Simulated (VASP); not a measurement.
# TaCl2F (P4mm) in VASP: single point with PBE

Aim: the single point of TaCl2F with PBE.

All numbers are computed with VASP 6.6.1; they aren't measurements. Logs are shortened: lines on timing, memory, paths and dates and some standing lists are left out, and cuts for length are marked.

**1. The cell of the first run**

Symmetry: P4mm, No. 99, tetragonal system. The conventional cell has a = 4.485 Å, b = 4.485 Å, c = 3.640 Å, α = 90.00°, β = 90.00°, γ = 90.00°. Ta (site symmetry 4mm) has 4 Cl at 2.36 Å within 3.1 Å. Within 3.2 Å of Cl (site symmetry 2mm) lie 2 Ta at 2.36 Å and 4 F at 2.88 to 2.90 Å and 4 Cl at 3.17 Å. F (site symmetry 4mm) has 8 Cl at 2.88 to 2.90 Å and 4 Ta at 3.35 Å and 2 F at 3.64 Å within 3.8 Å.

The cell was generated, and may not be a known phase.

**2. Single point, PBE**

Contents of INCAR:

```
SYSTEM = TaCl2F
PREC     = Accurate       ! precision mode
ENCUT    = 600            ! plane-wave cutoff, eV
EDIFF    = 1E-6           ! SCF threshold, eV
ISMEAR   = 0              ! smearing method
SIGMA    = 0.15           ! smearing width, eV
LREAL    = .FALSE.        ! projectors in reciprocal space
LASPH    = .TRUE.         ! aspherical terms in the spheres
NELM     = 120            ! most SCF steps
ALGO     = Normal         ! electronic algorithm
ISIF     = 2              ! what is computed and relaxed
LWAVE    = .FALSE.        ! write WAVECAR
LCHARG   = .FALSE.        ! write CHGCAR
GGA      = PE             ! functional
NBANDS   = 24             ! bands
GGA_COMPAT= .FALSE.
```

Contents of KPOINTS:

```
Automatic mesh
0
G
  3 3 3
  0 0 0
```

Contents of POSCAR:

```
TaCl2F
1.0
    4.4845698865      0.0000000000      0.0000000000
    0.0000000000      4.4845698865      0.0000000000
    0.0000000000      0.0000000000      3.6401021472
Ta Cl F
1 2 1
Direct
    0.5000000000      0.5000000000      0.9488574278
    0.5000000000      0.0000000000      0.1524674477
    0.0000000000      0.5000000000      0.1524674477
    0.0000000000      0.0000000000      0.6493736367
```

Potentials or basis: VASP PAW PBE potentials, release 64 (Ta_pv, Cl, F).

On the command line:

```bash
$ cat potpaw_PBE.64/Ta_pv/POTCAR potpaw_PBE.64/Cl/POTCAR potpaw_PBE.64/F/POTCAR > POTCAR
$ mpirun -np 1 vasp_std > vasp.out
```

OUTCAR:

```text
SYSTEM = TaCl2F
   PREC = Accurate
   ENCUT = 600
   EDIFF = 1E-6
   ISMEAR = 0
   LREAL = .FALSE.
   LASPH = .TRUE.
   NELM = 120
   ISIF = 2
   GGA = PE

 ion  position               nearest neighbor table
   1  0.500  0.500  0.949-   2 2.36   3 2.36   2 2.36   3 2.36
   2  0.500  0.000  0.152-   1 2.36   1 2.36
   3  0.000  0.500  0.152-   1 2.36   1 2.36
   4  0.000  0.000  0.649-

  LATTYP: Found a simple tetragonal cell.
 ALAT       =     4.4845698865
 C/A-ratio  =     0.8116948201

  Lattice vectors:

 A1 = (   4.4845698865,   0.0000000000,   0.0000000000)
 A2 = (   0.0000000000,   4.4845698865,   0.0000000000)
 A3 = (   0.0000000000,   0.0000000000,   3.6401021472)

Analysis of symmetry for initial positions (statically):
=====================================================================
 Subroutine PRICEL returns:
 Original cell was already a primitive cell.

 Routine SETGRP: Setting up the symmetry group for a
 simple tetragonal supercell.

 Subroutine GETGRP returns: Found  8 space group operations
 (whereof  8 operations were pure point group operations)
 out of a pool of 16 trial point group operations.

The static configuration has the point symmetry C_4v.

Analysis of symmetry for dynamics (positions and initial velocities):
=====================================================================
 Subroutine PRICEL returns:
 Original cell was already a primitive cell.

 Routine SETGRP: Setting up the symmetry group for a
 simple tetragonal supercell.

 Subroutine GETGRP returns: Found  8 space group operations
 (whereof  8 operations were pure point group operations)
 out of a pool of 16 trial point group operations.

The dynamic configuration has the point symmetry C_4v.

 Subroutine INISYM returns: Found  8 space group operations
 (whereof  8 operations are pure point group operations),
 and found     1 'primitive' translations

----------------------------------------------------------------------------------------

                                     Primitive cell

  volume of cell :      73.2074

  direct lattice vectors                    reciprocal lattice vectors
     4.484569887  0.000000000  0.000000000     0.222986825  0.000000000  0.000000000
     0.000000000  4.484569887  0.000000000     0.000000000  0.222986825  0.000000000
     0.000000000  0.000000000  3.640102147     0.000000000  0.000000000  0.274717565

  length of vectors
     4.484569887  4.484569887  3.640102147     0.222986825  0.222986825  0.274717565

  position of ions in fractional coordinates (direct lattice)
     0.500000000  0.500000000  0.948857428
     0.500000000  0.000000000  0.152467448
     0.000000000  0.500000000  0.152467448
     0.000000000  0.000000000  0.649373637

  ion indices of the primitive-cell ions
   primitive index   ion index
                 1           1
                 2           2
                 3           3
                 4           4

----------------------------------------------------------------------------------------

 KPOINTS: Automatic mesh

Automatic generation of k-mesh.
 Grid dimensions read from file:
 generate k-points for:    3    3    3

 Generating k-lattice:

  Cartesian coordinates                     Fractional coordinates (reciprocal lattice)
     0.074328942  0.000000000  0.000000000     0.333333333  0.000000000  0.000000000
     0.000000000  0.074328942  0.000000000     0.000000000  0.333333333  0.000000000
     0.000000000  0.000000000  0.091572522     0.000000000  0.000000000  0.333333333

  Length of vectors
     0.074328942  0.074328942  0.091572522

  Shift w.r.t. Gamma in fractional coordinates (k-lattice)
     0.000000000  0.000000000  0.000000000

 Subroutine IBZKPT returns following result:
 ===========================================

 Found      6 irreducible k-points:

 Following reciprocal coordinates:
            Coordinates               Weight
  0.000000  0.000000  0.000000      1.000000
  0.333333  0.000000  0.000000      4.000000
  0.333333  0.333333  0.000000      4.000000
  0.000000  0.000000  0.333333      2.000000
  0.333333  0.000000  0.333333      8.000000
  0.333333  0.333333  0.333333      8.000000
   k-points           NKPTS =      6   k-points in BZ     NKDIM =      6   number of bands    NBANDS=     24
   number of dos      NEDOS =    301   number of ions     NIONS =      4
   total plane-waves  NPLWV =  38880
   dimension x,y,z NGX =    36 NGY =   36 NGZ =   30
   dimension x,y,z NGXF=    72 NGYF=   72 NGZF=   60
   ions per type =               1   2   1
   NGX,Y,Z   is equivalent  to a cutoff of  13.35, 13.35, 13.70 a.u.
   NGXF,Y,Z  is equivalent  to a cutoff of  26.69, 26.69, 27.40 a.u.
 SYSTEM =  TaCl2F
   PREC   = accura    normal or accurate (medium, high low for compatibility)
   ISTART =      0    job   : 0-new  1-cont  2-samecut
   ICHARG =      2    charge: 1-file 2-atom 10-const
   ISPIN  =      1    spin polarized calculation?
   LNONCOLLINEAR =      F non collinear calculations
   LSORBIT =      F    spin-orbit coupling
   LASPH  =      T    aspherical Exc in radial PAW
   ENCUT  =  600.0 eV  44.10 Ry    6.64 a.u.   8.96  8.96  7.27*2*pi/ulx,y,z
   NELM   =    120;   NELMIN=  2; NELMDL= -5     # of ELM steps
   EDIFF  = 0.1E-05   stopping-criterion for ELM
   LREAL  =      F    real-space projection
   EDIFFG = 0.1E-04   stopping-criterion for IOM
   NSW    =      0    number of steps for IOM
   IBRION =     -1    ionic relax: 0-MD 1-quasi-New 2-CG
   NFREE  =      0    steps in history (QN), initial steepest desc. (CG)
   ISIF   =      2    stress and relaxation
   ISYM   =      2    0-nonsym 1-usesym 2-fastsym
   POTIM  = 0.5000    time-step for ionic-motion
   TEBEG  =    0.0;   TEEND  =   0.0 temperature during run
   PSTRESS=    0.0 pullay stress
   NELECT =      32.0000    total number of electrons
   NUPDOWN=      -1.0000    fix difference up-down
   EMIN   =  10.00;   EMAX   =-10.00  energy-range for DOS
   EFERMI =   0.00;   METHOD = LEGACY
   ISMEAR =     0;   SIGMA  =   0.15  broadening in eV -4-tet -1-fermi 0-gaus
   EFERMI_NEDOS =   21; number of points for ismear=-14 and -15
   IALGO  =     38    algorithm
   IMIX   =      4    mixing-type and parameters
     AMIX     =   0.40;   BMIX     =  1.00
     AMIX_MAG =   1.60;   BMIX_MAG =  1.00
  volume/ion in A,a.u.               =      18.30       123.51
  Fermi-wavevector in a.u.,A,eV,Ry     =   1.242433  2.347859 21.002506  1.543641
  Thomas-Fermi vector in A             =   2.376788
   LORBIT       =      0    0 simple, 1 ext, 2 COOP (PROOUT), +10 PAW based schemes
   GGA     = PE    functional components
   LHFCALC =     F    Hartree Fock is set to
   AEXX    =    0.0000 exact exchange contribution
   IVDW    =     0    specifies the selected vdW correction
   LEPSILON=     F    determine dielectric tensor
   LRPA    =     F    only Hartree local field effects (RPA)
 non-spin polarized calculation
 Gauss-broadening in eV      SIGMA  =   0.15
  energy-cutoff  :      600.00
  volume of cell :       73.21
 maximum number of plane-waves:      2471
 NGX is ok and might be reduce to    36
   NGX = 17   NGY = 17   NGZ = 15

 number of electron      31.9999995 magnetization

 Free energy of the ion-electron system (eV)
  ---------------------------------------------------
  ext. energy  EPLUGINS =         0.00000000
  ---------------------------------------------------
  free energy    TOTEN  =       -19.05594553 eV

  energy without entropy =      -19.02683209  energy(sigma->0) =      -19.04138881

 E-fermi :   3.7440     XC(G=0): -10.0913

 val. band max:        3.6608125425   @ k =   0.3333   0.0000   0.3333
 cond. band min:       3.8875847220   @ k =   0.3333   0.3333   0.3333
 fundamental gap:      0.2267721796
 Fermi energy:         3.7440250489

 k-point     1 :       0.0000    0.0000    0.0000
  band No.  band energies     occupation
      1     -32.6068      2.00000
      2     -32.6068      2.00000
      3     -32.3037      2.00000
      4     -16.5377      2.00000
      5     -13.5741      2.00000
      6     -12.8131      2.00000
[... 16 lines left out ...]
     23      11.6097      0.00000
     24      11.9472      0.00000

 k-point     2 :       0.3333    0.0000    0.0000
  band No.  band energies     occupation
      1     -32.6214      2.00000
      2     -32.6064      2.00000
      3     -32.3027      2.00000
      4     -16.4945      2.00000
      5     -13.3637      2.00000
      6     -12.8064      2.00000
[... 16 lines left out ...]
     23      12.5951      0.00000
     24      12.7837      0.00000

 k-point     3 :       0.3333    0.3333    0.0000
  band No.  band energies     occupation
      1     -32.6210      2.00000
      2     -32.6210      2.00000
      3     -32.3016      2.00000
      4     -16.4669      2.00000
      5     -13.0586      2.00000
      6     -12.8364      2.00000
[... 16 lines left out ...]
     23      11.8987      0.00000
     24      13.5152      0.00000

 k-point     4 :       0.0000    0.0000    0.3333
  band No.  band energies     occupation
      1     -32.6028      2.00000
      2     -32.6028      2.00000
      3     -32.3486      2.00000
      4     -16.4539      2.00000
      5     -13.5315      2.00000
      6     -12.6950      2.00000
[... 16 lines left out ...]
     23      12.7131      0.00000
     24      12.9198      0.00000

 k-point     5 :       0.3333    0.0000    0.3333
  band No.  band energies     occupation
      1     -32.6170      2.00000
      2     -32.6024      2.00000
      3     -32.3472      2.00000
      4     -16.4378      2.00000
      5     -13.2560      2.00000
      6     -12.7270      2.00000
[... 16 lines left out ...]
     23      12.7894      0.00000
     24      12.8507      0.00000

 k-point     6 :       0.3333    0.3333    0.3333
  band No.  band energies     occupation
      1     -32.6166      2.00000
      2     -32.6166      2.00000
      3     -32.3460      2.00000
      4     -16.4269      2.00000
      5     -12.9630      2.00000
      6     -12.7287      2.00000
[... 16 lines left out ...]
     23      12.8570      0.00000
     24      12.8959      0.00000

------------------------ aborting loop because EDIFF is reached ----------------------------------------

  FORCE on cell =-STRESS in cart. coord.  units (eV):
  Direction    XX          YY          ZZ          XY          YZ          ZX
  --------------------------------------------------------------------------------------
  -------------------------------------------------------------------------------------
  Total       -0.1906806     -0.1906806     -0.0134876      0.0000000      0.0000000      0.0000000
  in kB       -4.1731291     -4.1731291     -0.2951817      0.0000000      0.0000000      0.0000000
  external PRESSURE =      -2.8804800 kB  Pullay stress =       0.0000000 kB

 VOLUME and BASIS-vectors are now :
 -----------------------------------------------------------------------------
  energy-cutoff  :      600.00
  volume of cell :       73.21
      direct lattice vectors                 reciprocal lattice vectors
     4.484569887  0.000000000  0.000000000     0.222986825  0.000000000  0.000000000
     0.000000000  4.484569887  0.000000000     0.000000000  0.222986825  0.000000000
     0.000000000  0.000000000  3.640102147     0.000000000  0.000000000  0.274717565

 POSITION                                       TOTAL-FORCE (eV/Angst)
 -----------------------------------------------------------------------------------
      2.24228      2.24228      3.45394        -0.000000      0.000000      0.024054
      2.24228      0.00000      0.55500         0.000000     -0.000000     -0.014208
      0.00000      2.24228      0.55500         0.000000     -0.000000     -0.014208
      0.00000      0.00000      2.36379         0.000000     -0.000000      0.004361
 -----------------------------------------------------------------------------------
    total drift:                                0.000000      0.000000      0.000001

  FREE ENERGIE OF THE ION-ELECTRON SYSTEM (eV)
  ---------------------------------------------------
  free  energy   TOTEN  =       -19.0559455274 eV

  energy  without entropy=      -19.0268320905  energy(sigma->0) =      -19.04138881
```

Run time: 15 s. Hardware: 1 thread of Intel Xeon 8481C, shared host; peak memory 0.19 GiB.

What came out:

```
Free energy            : -19.0559 eV
Pressure               : -0.3 GPa
Largest force          : 0.024 eV/Å
Band gap on the k mesh : zero (bands 16 and 17 overlap by 0.79 eV)
```

Forces on the atoms (eV/Å):
```
Ta   0.000  0.000  0.024
Cl   0.000  0.000 -0.014
Cl   0.000  0.000 -0.014
F    0.000  0.000  0.004
```

Levels at points of the mesh, in eV from the Fermi level:
```tsv
k point	band 13	band 14	band 15	band 16	band 17	band 18	band 19	band 20
(0.00, 0.00, 0.00)	-1.62	-1.17	-1.17	-0.98	-0.87	1.59	1.59	2.47
```

Caveat: the k points lie up to 0.58 Å⁻¹ apart, too coarse for converged energies and pressures of a metal; spin-orbit coupling is left out, which moves the levels of the heavy elements.

The gap in the log of VASP goes by the Fermi energy; the results here count the filled bands.